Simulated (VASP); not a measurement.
# InGaAs2 (R3m) in VASP: further runs, part 2 of 2

VASP 6.6.1. The steps go on from the part before.

### Step 4. Single point, PBEsol

This run uses another cell than the first one, of 28.03 Å³/atom.

Input file INCAR:

```
ALGO = Normal
EDIFF = 1E-6
ENCUT = 500
GGA = PS
GGA_COMPAT = F
ISIF = 2
ISMEAR = 0
LASPH = T
LCHARG = F
LREAL = F
LWAVE = F
NBANDS = 26
NELM = 120
PREC = Accurate
SIGMA = 0.15
```

Input file KPOINTS:

```
k-points
0
Gamma
  12 12 12
```

Input file POSCAR:

```
InGaAs2
1.0
    2.1804500000      1.2588833945      6.8085588006
   -2.1804500000      1.2588833945      6.8085588006
    0.0000000000     -2.5177667889      6.8085588006
In Ga As
1 1 2
Direct
    0.6243506465      0.6243506465      0.6243506465
    0.1249907377      0.1249907377      0.1249907377
    0.0052661235      0.0052661235      0.0052661235
    0.4953934923      0.4953934923      0.4953934923
```

Potentials or basis: VASP PAW PBE potentials, release 64 (In_d, Ga_d, As).

Command:

```console
$ cat potpaw_PBE.64/In_d/POTCAR potpaw_PBE.64/Ga_d/POTCAR potpaw_PBE.64/As/POTCAR > POTCAR
$ mpirun -np 1 vasp_std > vasp.out
```

OUTCAR:

```text
EDIFF = 1E-6
   ENCUT = 500
   GGA = PS
   ISIF = 2
   ISMEAR = 0
   LASPH = T
   LREAL = F
   NELM = 120
   PREC = Accurate

 ion  position               nearest neighbor table
   1  0.624  0.624  0.624-   4 2.63   3 2.70   3 2.70   3 2.70
   2  0.125  0.125  0.125-   3 2.45   4 2.63   4 2.63   4 2.63
   3  0.005  0.005  0.005-   2 2.45   1 2.70   1 2.70   1 2.70
   4  0.495  0.495  0.495-   2 2.63   2 2.63   2 2.63   1 2.63

  LATTYP: Found a trigonal (rhomboedric) cell.
 ALAT       =     7.2591750595
 COS(alpha) =     0.8195538083

  Lattice vectors:

 A1 = (   2.1804500000,   1.2588833945,   6.8085588006)
 A2 = (  -2.1804500000,   1.2588833945,   6.8085588006)
 A3 = (   0.0000000000,  -2.5177667889,   6.8085588006)

Analysis of symmetry for initial positions (statically):
=====================================================================
 Subroutine PRICEL returns:
 Original cell was already a primitive cell.

 Routine SETGRP: Setting up the symmetry group for a
 trigonal (rhombohedral) supercell.

 Subroutine GETGRP returns: Found  6 space group operations
 (whereof  6 operations were pure point group operations)
 out of a pool of 12 trial point group operations.

The static configuration has the point symmetry C_3v.

Analysis of symmetry for dynamics (positions and initial velocities):
=====================================================================
 Subroutine PRICEL returns:
 Original cell was already a primitive cell.

 Routine SETGRP: Setting up the symmetry group for a
 trigonal (rhombohedral) supercell.

 Subroutine GETGRP returns: Found  6 space group operations
 (whereof  6 operations were pure point group operations)
 out of a pool of 12 trial point group operations.

The dynamic configuration has the point symmetry C_3v.

 Subroutine INISYM returns: Found  6 space group operations
 (whereof  6 operations are pure point group operations),
 and found     1 'primitive' translations

----------------------------------------------------------------------------------------

                                     Primitive cell

  volume of cell :     112.1342

  direct lattice vectors                    reciprocal lattice vectors
     2.180450000  1.258883394  6.808558801     0.229310463  0.132392458  0.048957987
    -2.180450000  1.258883394  6.808558801    -0.229310463  0.132392458  0.048957987
     0.000000000 -2.517766789  6.808558801     0.000000000 -0.264784916  0.048957987

  length of vectors
     7.259175060  7.259175060  7.259175060     0.269272977  0.269272977  0.269272977

  position of ions in fractional coordinates (direct lattice)
     0.624350646  0.624350646  0.624350646
     0.124990738  0.124990738  0.124990738
     0.005266124  0.005266124  0.005266124
     0.495393492  0.495393492  0.495393492

  ion indices of the primitive-cell ions
   primitive index   ion index
                 1           1
                 2           2
                 3           3
                 4           4

----------------------------------------------------------------------------------------

 KPOINTS: k-points

Automatic generation of k-mesh.
 Grid dimensions read from file:
 generate k-points for:   12   12   12

 Generating k-lattice:

  Cartesian coordinates                     Fractional coordinates (reciprocal lattice)
     0.019109205  0.011032705  0.004079832     0.083333333 -0.000000000  0.000000000
    -0.019109205  0.011032705  0.004079832    -0.000000000  0.083333333  0.000000000
     0.000000000 -0.022065410  0.004079832    -0.000000000 -0.000000000  0.083333333

  Length of vectors
     0.022439415  0.022439415  0.022439415

  Shift w.r.t. Gamma in fractional coordinates (k-lattice)
     0.000000000  0.000000000  0.000000000

 Subroutine IBZKPT returns following result:
 ===========================================

 Found    189 irreducible k-points:

 Following reciprocal coordinates:
            Coordinates               Weight
  0.000000  0.000000  0.000000      1.000000
  0.083333 -0.000000  0.000000      6.000000
  0.166667 -0.000000 -0.000000      6.000000
  0.250000  0.000000 -0.000000      6.000000
  0.333333  0.000000  0.000000      6.000000
  0.416667  0.000000 -0.000000      6.000000
[... 16 lines left out ...]
  0.500000  0.166667 -0.000000     12.000000
 -0.416667  0.166667  0.000000     12.000000
 [... further k-points ...]
   k-points           NKPTS =    189   k-points in BZ     NKDIM =    189   number of bands    NBANDS=     26
   number of dos      NEDOS =    301   number of ions     NIONS =      4
   total plane-waves  NPLWV = 157464
   dimension x,y,z NGX =    54 NGY =   54 NGZ =   54
   dimension x,y,z NGXF=   108 NGYF=  108 NGZF=  108
   ions per type =               1   1   2
   NGX,Y,Z   is equivalent  to a cutoff of  12.37, 12.37, 12.37 a.u.
   NGXF,Y,Z  is equivalent  to a cutoff of  24.73, 24.73, 24.73 a.u.
 SYSTEM =  unknown system
   PREC   = accura    normal or accurate (medium, high low for compatibility)
   ISTART =      0    job   : 0-new  1-cont  2-samecut
   ICHARG =      2    charge: 1-file 2-atom 10-const
   ISPIN  =      1    spin polarized calculation?
   LNONCOLLINEAR =      F non collinear calculations
   LSORBIT =      F    spin-orbit coupling
   LASPH  =      T    aspherical Exc in radial PAW
   ENCUT  =  500.0 eV  36.75 Ry    6.06 a.u.  13.24 13.24 13.24*2*pi/ulx,y,z
   NELM   =    120;   NELMIN=  2; NELMDL= -5     # of ELM steps
   EDIFF  = 0.1E-05   stopping-criterion for ELM
   LREAL  =      F    real-space projection
   EDIFFG = 0.1E-04   stopping-criterion for IOM
   NSW    =      0    number of steps for IOM
   IBRION =     -1    ionic relax: 0-MD 1-quasi-New 2-CG
   NFREE  =      0    steps in history (QN), initial steepest desc. (CG)
   ISIF   =      2    stress and relaxation
   ISYM   =      2    0-nonsym 1-usesym 2-fastsym
   POTIM  = 0.5000    time-step for ionic-motion
   TEBEG  =    0.0;   TEEND  =   0.0 temperature during run
   PSTRESS=    0.0 pullay stress
   NELECT =      36.0000    total number of electrons
   NUPDOWN=      -1.0000    fix difference up-down
   EMIN   =  10.00;   EMAX   =-10.00  energy-range for DOS
   EFERMI =   0.00;   METHOD = LEGACY
   ISMEAR =     0;   SIGMA  =   0.15  broadening in eV -4-tet -1-fermi 0-gaus
   EFERMI_NEDOS =   21; number of points for ismear=-14 and -15
   IALGO  =     38    algorithm
   IMIX   =      4    mixing-type and parameters
     AMIX     =   0.40;   BMIX     =  1.00
     AMIX_MAG =   1.60;   BMIX_MAG =  1.00
  volume/ion in A,a.u.               =      28.03       189.18
  Fermi-wavevector in a.u.,A,eV,Ry     =   1.120976  2.118337 17.096906  1.256587
  Thomas-Fermi vector in A             =   2.257626
   LORBIT       =      0    0 simple, 1 ext, 2 COOP (PROOUT), +10 PAW based schemes
   GGA     = PS    functional components
   LHFCALC =     F    Hartree Fock is set to
   AEXX    =    0.0000 exact exchange contribution
   IVDW    =     0    specifies the selected vdW correction
   LEPSILON=     F    determine dielectric tensor
   LRPA    =     F    only Hartree local field effects (RPA)
 non-spin polarized calculation
 Gauss-broadening in eV      SIGMA  =   0.15
  energy-cutoff  :      500.00
  volume of cell :      112.13
 maximum number of plane-waves:      2874
 NGX is ok and might be reduce to    54
   NGX = 27   NGY = 27   NGZ = 27

 number of electron      35.9999994 magnetization

 Free energy of the ion-electron system (eV)
  ---------------------------------------------------
  ext. energy  EPLUGINS =         0.00000000
  ---------------------------------------------------
  free energy    TOTEN  =       -17.25333719 eV

  energy without entropy =      -17.25215650  energy(sigma->0) =      -17.25274684

 E-fermi :   3.2169     XC(G=0):  -9.0349

 val. band max:        3.1650262850   @ k =   0.0833   0.0833   0.0833
 cond. band min:       3.2468054982   @ k =   0.1667   0.1667   0.1667
 fundamental gap:      0.0817792132
 Fermi energy:         3.2168838975

 k-point     1 :       0.0000    0.0000    0.0000
  band No.  band energies     occupation
      1     -11.5996      2.00000
      2     -11.5461      2.00000
      3     -11.5461      2.00000
      4     -11.5099      2.00000
      5     -11.5099      2.00000
      6     -11.0644      2.00000
[... 685 lines left out ...]
     25       9.8535      0.00000
     26      10.5079      0.00000

 [... further k-points ...]

------------------------ aborting loop because EDIFF is reached ----------------------------------------

  FORCE on cell =-STRESS in cart. coord.  units (eV):
  Direction    XX          YY          ZZ          XY          YZ          ZX
  --------------------------------------------------------------------------------------
  -------------------------------------------------------------------------------------
  Total       -4.1914752     -4.1914752     -0.9454237     -0.0000000     -0.0000000      0.0000000
  in kB      -59.8879436    -59.8879436    -13.5082468     -0.0000000     -0.0000000      0.0000000
  external PRESSURE =     -44.4280446 kB  Pullay stress =       0.0000000 kB

 VOLUME and BASIS-vectors are now :
 -----------------------------------------------------------------------------
  energy-cutoff  :      500.00
  volume of cell :      112.13
      direct lattice vectors                 reciprocal lattice vectors
     2.180450000  1.258883394  6.808558801     0.229310463  0.132392458  0.048957987
    -2.180450000  1.258883394  6.808558801    -0.229310463  0.132392458  0.048957987
     0.000000000 -2.517766789  6.808558801     0.000000000 -0.264784916  0.048957987

 POSITION                                       TOTAL-FORCE (eV/Angst)
 -----------------------------------------------------------------------------------
      0.00000      0.00000     12.75278         0.000000      0.000000      0.421087
      0.00000      0.00000      2.55302         0.000000      0.000000      0.225081
      0.00000      0.00000      0.10756         0.000000     -0.000000     -0.410690
      0.00000      0.00000     10.11875         0.000000     -0.000000     -0.235479
 -----------------------------------------------------------------------------------
    total drift:                                0.000000      0.000000      0.000172

  FREE ENERGIE OF THE ION-ELECTRON SYSTEM (eV)
  ---------------------------------------------------
  free  energy   TOTEN  =       -17.2533371851 eV

  energy  without entropy=      -17.2521564963  energy(sigma->0) =      -17.25274684
```

OSZICAR:

```text
N       E                     dE             d eps       ncg     rms          rms(c)
DAV:   1     0.257539585355E+03    0.25754E+03   -0.16386E+04  9876   0.164E+03
DAV:   2     0.122674882161E+02   -0.24527E+03   -0.23722E+03 10338   0.392E+02
DAV:   3    -0.166111240237E+02   -0.28879E+02   -0.28440E+02 12470   0.129E+02
DAV:   4    -0.176665248823E+02   -0.10554E+01   -0.10520E+01 11532   0.257E+01
DAV:   5    -0.176994738515E+02   -0.32949E-01   -0.32931E-01 13988   0.448E+00    0.483E+00
DAV:   6    -0.172971958301E+02    0.40228E+00   -0.66873E-01 13738   0.114E+01    0.262E+00
DAV:   7    -0.172563601498E+02    0.40836E-01   -0.28225E-01 14752   0.330E+00    0.770E-01
DAV:   8    -0.172530066598E+02    0.33535E-02   -0.35957E-02 12040   0.211E+00    0.296E-01
DAV:   9    -0.172530838660E+02   -0.77206E-04   -0.38046E-03 13560   0.744E-01    0.128E-01
DAV:  10    -0.172532707116E+02   -0.18685E-03   -0.47908E-04 12674   0.147E-01    0.801E-02
DAV:  11    -0.172533386194E+02   -0.67908E-04   -0.14211E-04 11068   0.111E-01    0.226E-02
DAV:  12    -0.172533366670E+02    0.19525E-05   -0.12418E-05 11376   0.266E-02    0.669E-03
DAV:  13    -0.172533371851E+02   -0.51813E-06   -0.29724E-06  9800   0.882E-03
   1 F= -.17253337E+02 E0= -.17252747E+02  d E =-.118069E-02
```

It took 17 min on 1 thread of Oxide Virtual Turin-like, shared host; peak memory 0.77 GiB.

Results:

```yaml
Free_energy: -17.2533 eV
Pressure: -4.4 GPa
Largest_force: 0.421 eV/Å
Band_gap_on_the_k_mesh: zero (filled and empty bands touch)
```

Forces in eV/Å, atoms in the order of the input:
```
In   0.000  0.000  0.421
Ga   0.000  0.000  0.225
As   0.000  0.000 -0.411
As   0.000  0.000 -0.235
```

Levels at points of the mesh, in eV from the Fermi level:
```csv
k point,band 15,band 16,band 17,band 18,band 19,band 20,band 21,band 22
"(0.00, 0.00, 0.00)",-1.24,-1.01,-0.12,-0.07,-0.07,0.52,3.39,3.39
"(0.50, 0.00, 0.00)",-2.81,-2.73,-1.97,-1.55,1.58,2.32,4.22,4.48
"(0.50, 0.50, 0.00)",-2.40,-2.15,-1.00,-0.88,0.54,1.44,1.74,4.24
"(0.50, 0.50, 0.50)",-0.98,-0.98,-0.52,-0.52,0.18,1.27,3.97,3.97
```

Caveat: the cell stands under tension; semilocal functionals underestimate gaps, and a narrow one can read as zero; the PAW data sets were made with another functional, which shifts forces and pressure a little; spin-orbit coupling is left out, which moves the levels of the heavy elements.

### Step 5. The runs side by side

| cell | gap on the mesh (eV) | pressure (GPa) | largest force (eV/Å) |
| --- | --- | --- | --- |
| a = 7.605 Å, angles 31.7°, 4 atoms | none | -2.8 | 0.31 |
| a = 7.976 Å, angles 29.4°, 4 atoms | none | -1.9 | 0.47 |
| a = 7.259 Å, angles 35.0°, 4 atoms | none | -4.4 | 0.42 |

Alike in all rows: task single point; level PBEsol; potentials or basis VASP PAW PBE potentials, release 64 (In_d, Ga_d, As); no spin polarisation; k mesh 12 × 12 × 12; cutoff (eV) 500; smearing gaussian 0.15 eV.

Caveats: semilocal functionals underestimate gaps, and a narrow one can read as zero; the PAW data sets were made with another functional, which shifts forces and pressure a little; spin-orbit coupling is left out, which moves the levels of the heavy elements; the stress differs along the axes, from -7 to -1 GPa (at least some runs); the stress differs along the axes, from -10 to 2 GPa (at least some runs); the cell stands under tension (at least some runs).

Absolute energies hang on the potentials; compare differences alone.

The gap in the log of VASP goes by the Fermi energy; the results here count the filled bands.